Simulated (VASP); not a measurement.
# HoAuF4 (F-43m) in VASP: notebook, part 2 of 2

VASP 6.6.1. Earlier steps stand in the parts before.

**3. Single point, PBE**

This run uses another cell than the first one, of 12.59 Å³/atom.

The input, INCAR:

```
PREC = Accurate ; ENCUT = 600
EDIFF = 1E-6 ; ISMEAR = 0
SIGMA = 0.15 ; LREAL = False
LASPH = True ; NELM = 200
ALGO = Normal ; ISIF = 2
LWAVE = False ; LCHARG = False
GGA = PE ; NBANDS = 33
GGA_COMPAT = False ; LMAXMIX = 6
```

The input, KPOINTS:

```
Automatic mesh
0
Gamma
  3 3 3
```

The input, POSCAR:

```
HoAuF4
1.0
    0.0000000000      3.3548040200      3.3548040200
    3.3548040200      0.0000000000      3.3548040200
    3.3548040200      3.3548040200      0.0000000000
Ho Au F
1 1 4
Direct
    0.7500000000      0.7500000000      0.7500000000
    0.5000000000      0.5000000000      0.5000000000
    0.1244742692      0.1244742692      0.1244742692
    0.1244742692      0.1244742692      0.6265771924
    0.1244742692      0.6265771924      0.1244742692
    0.6265771924      0.1244742692      0.1244742692
```

Potentials or basis: VASP PAW PBE potentials, release 64 (Ho_3, Au, F), 4f in core.

On the command line:

```
$ cat potpaw_PBE.64/Ho_3/POTCAR potpaw_PBE.64/Au/POTCAR potpaw_PBE.64/F/POTCAR > POTCAR
$ mpirun -np 1 vasp_std > vasp.out
```

OUTCAR:

```text
PREC = Accurate
   ENCUT = 600
   EDIFF = 1E-6
   ISMEAR = 0
   LREAL = False
   LASPH = True
   NELM = 200
   ISIF = 2
   GGA = PE

 ion  position               nearest neighbor table
   1  0.750  0.750  0.750-   3 2.78   5 2.78   6 2.78   4 2.78   6 2.78   4 2.78   5 2.78   4 2.78
                             5 2.78   3 2.78   6 2.78   3 2.78   2 2.91   2 2.91   2 2.91   2 2.91
   2  0.500  0.500  0.500-   1 2.91   1 2.91   1 2.91   1 2.91
   3  0.124  0.124  0.124-   1 2.78   1 2.78   1 2.78
   4  0.124  0.124  0.627-   1 2.78   1 2.78   1 2.78
   5  0.124  0.627  0.124-   1 2.78   1 2.78   1 2.78
   6  0.627  0.124  0.124-   1 2.78   1 2.78   1 2.78

  LATTYP: Found a face centered cubic cell.
 ALAT       =     6.7096080400

  Lattice vectors:

 A1 = (   0.0000000000,   3.3548040200,   3.3548040200)
 A2 = (   3.3548040200,   0.0000000000,   3.3548040200)
 A3 = (   3.3548040200,   3.3548040200,   0.0000000000)

Analysis of symmetry for initial positions (statically):
=====================================================================
 Subroutine PRICEL returns:
 Original cell was already a primitive cell.

 Routine SETGRP: Setting up the symmetry group for a
 face centered cubic supercell.

 Subroutine GETGRP returns: Found 24 space group operations
 (whereof 24 operations were pure point group operations)
 out of a pool of 48 trial point group operations.

The static configuration has the point symmetry T_d .

Analysis of symmetry for dynamics (positions and initial velocities):
=====================================================================
 Subroutine PRICEL returns:
 Original cell was already a primitive cell.

 Routine SETGRP: Setting up the symmetry group for a
 face centered cubic supercell.

 Subroutine GETGRP returns: Found 24 space group operations
 (whereof 24 operations were pure point group operations)
[... 109 lines left out ...]
     AMIX_MAG =   1.60;   BMIX_MAG =  1.00
  volume/ion in A,a.u.               =      12.59        84.93
  Fermi-wavevector in a.u.,A,eV,Ry     =   1.407596  2.659971 26.957592  1.981327
  Thomas-Fermi vector in A             =   2.529839
   LORBIT       =      0    0 simple, 1 ext, 2 COOP (PROOUT), +10 PAW based schemes
   GGA     = PE    functional components
   LHFCALC =     F    Hartree Fock is set to
   AEXX    =    0.0000 exact exchange contribution
   IVDW    =     0    specifies the selected vdW correction
   LEPSILON=     F    determine dielectric tensor
   LRPA    =     F    only Hartree local field effects (RPA)
 non-spin polarized calculation
 Gauss-broadening in eV      SIGMA  =   0.15
  energy-cutoff  :      600.00
  volume of cell :       75.51
 maximum number of plane-waves:      2565
 NGX is ok and might be reduce to    40
   NGX = 19   NGY = 19   NGZ = 19

 number of electron      47.9999988 magnetization

 Free energy of the ion-electron system (eV)
  ---------------------------------------------------
  ext. energy  EPLUGINS =         0.00000000
  ---------------------------------------------------
  free energy    TOTEN  =       -23.92594034 eV

  energy without entropy =      -23.87550072  energy(sigma->0) =      -23.90072053

 E-fermi :   3.0152     XC(G=0): -11.2916

 val. band max:        2.9437764898   @ k =   0.0000   0.0000   0.0000
 cond. band min:       3.1097567610   @ k =   0.3333   0.0000   0.0000
 fundamental gap:      0.1659802712
 Fermi energy:         3.0152208557

 k-point     1 :       0.0000    0.0000    0.0000
  band No.  band energies     occupation
      1     -21.1929      2.00000
      2     -21.1929      2.00000
      3     -21.1929      2.00000
      4     -19.0092      2.00000
      5     -17.5073      2.00000
      6     -17.5073      2.00000
[... 133 lines left out ...]
     32      11.2480      0.00000
     33      12.6791      0.00000

------------------------ aborting loop because EDIFF is reached ----------------------------------------

  FORCE on cell =-STRESS in cart. coord.  units (eV):
  Direction    XX          YY          ZZ          XY          YZ          ZX
  --------------------------------------------------------------------------------------
  -------------------------------------------------------------------------------------
  Total       -0.1648569     -0.1648569     -0.1648569      0.0000000     -0.0000000     -0.0000000
  in kB       -3.4977307     -3.4977307     -3.4977307      0.0000000     -0.0000000     -0.0000000
  external PRESSURE =      -3.4977307 kB  Pullay stress =       0.0000000 kB

 VOLUME and BASIS-vectors are now :
 -----------------------------------------------------------------------------
  energy-cutoff  :      600.00
  volume of cell :       75.51
      direct lattice vectors                 reciprocal lattice vectors
     0.000000000  3.354804020  3.354804020    -0.149040003  0.149040003  0.149040003
     3.354804020  0.000000000  3.354804020     0.149040003 -0.149040003  0.149040003
     3.354804020  3.354804020  0.000000000     0.149040003  0.149040003 -0.149040003

 POSITION                                       TOTAL-FORCE (eV/Angst)
 -----------------------------------------------------------------------------------
      5.03221      5.03221      5.03221         0.000000      0.000000      0.000000
      3.35480      3.35480      3.35480         0.000000      0.000000      0.000000
      0.83517      0.83517      0.83517        -0.031601     -0.031601     -0.031601
      2.51963      2.51963      0.83517         0.031601      0.031601     -0.031601
      2.51963      0.83517      2.51963         0.031601     -0.031601      0.031601
      0.83517      2.51963      2.51963        -0.031601      0.031601      0.031601
 -----------------------------------------------------------------------------------
    total drift:                               -0.000000     -0.000000     -0.000000

  FREE ENERGIE OF THE ION-ELECTRON SYSTEM (eV)
  ---------------------------------------------------
  free  energy   TOTEN  =       -23.9259403436 eV

  energy  without entropy=      -23.8755007192  energy(sigma->0) =      -23.90072053
```

OSZICAR:

```text
N       E                     dE             d eps       ncg     rms          rms(c)
DAV:   1     0.526575430873E+03    0.52658E+03   -0.25170E+04   296   0.166E+03
DAV:   2     0.123113754818E+02   -0.51426E+03   -0.47752E+03   409   0.486E+02
DAV:   3    -0.291447717181E+02   -0.41456E+02   -0.39602E+02   405   0.140E+02
DAV:   4    -0.298523908681E+02   -0.70762E+00   -0.70255E+00   384   0.185E+01
DAV:   5    -0.298627559722E+02   -0.10365E-01   -0.10363E-01   336   0.182E+00    0.170E+01
DAV:   6    -0.243326749157E+02    0.55301E+01   -0.18103E+01   360   0.309E+01    0.134E+01
DAV:   7    -0.240605855840E+02    0.27209E+00   -0.16703E+00   304   0.107E+01    0.822E+00
DAV:   8    -0.240350739199E+02    0.25512E-01   -0.66227E-01   392   0.860E+00    0.252E+00
DAV:   9    -0.239370901158E+02    0.97984E-01   -0.11910E-01   376   0.369E+00    0.780E-01
DAV:  10    -0.239347744606E+02    0.23157E-02   -0.19502E-02   303   0.105E+00    0.749E-01
DAV:  11    -0.239263466436E+02    0.84278E-02   -0.97595E-03   408   0.108E+00    0.202E-01
DAV:  12    -0.239259480137E+02    0.39863E-03   -0.25851E-03   288   0.335E-01    0.468E-02
DAV:  13    -0.239259521805E+02   -0.41667E-05   -0.78564E-05   407   0.740E-02    0.433E-02
DAV:  14    -0.239259429169E+02    0.92636E-05   -0.20551E-05   335   0.341E-02    0.275E-02
DAV:  15    -0.239259402753E+02    0.26416E-05   -0.17231E-05   351   0.344E-02    0.156E-02
DAV:  16    -0.239259403436E+02   -0.68306E-07   -0.59331E-07   154   0.109E-02
   1 F= -.23925940E+02 E0= -.23900721E+02  d E =-.504396E-01
```

stdout:

```text
POSCAR found type information on POSCAR HoAuF
 POSCAR found :  3 types and       6 ions
 scaLAPACK will be used
 LDA part: xc-table for (Slater+PW92), standard interpolation
 POSCAR, INCAR and KPOINTS ok, starting setup
 FFT: planning ... GRIDC
 FFT: planning ... GRID_SOFT
 FFT: planning ... GRID
 WAVECAR not read
 entering main loop
```

It took 30 s on 1 thread of Intel Xeon Platinum 8259CL at 2.50GHz (Skylake/Cascade Lake), shared host; peak memory 0.24 GiB.

Results:

- Free energy: -23.9259 eV
- Pressure: -0.3 GPa
- Largest force: 0.055 eV/Å
- Band gap on the k mesh: zero (filled and empty bands touch)

Forces on the atoms (eV/Å):
```
Ho   0.000  0.000  0.000
Au   0.000  0.000  0.000
F   -0.032 -0.032 -0.032
F    0.032  0.032 -0.032
F    0.032 -0.032  0.032
F   -0.032  0.032  0.032
```

Caveat: the k points lie up to 0.54 Å⁻¹ apart; spin-orbit coupling is left out, which moves the levels of the heavy elements; the 4f electrons are frozen in the core, so they carry no moment and show no levels; the run has no spin polarisation. With open d or f shells a metallic result of PBE can be an artefact of self-interaction; +U or a hybrid may open a gap.
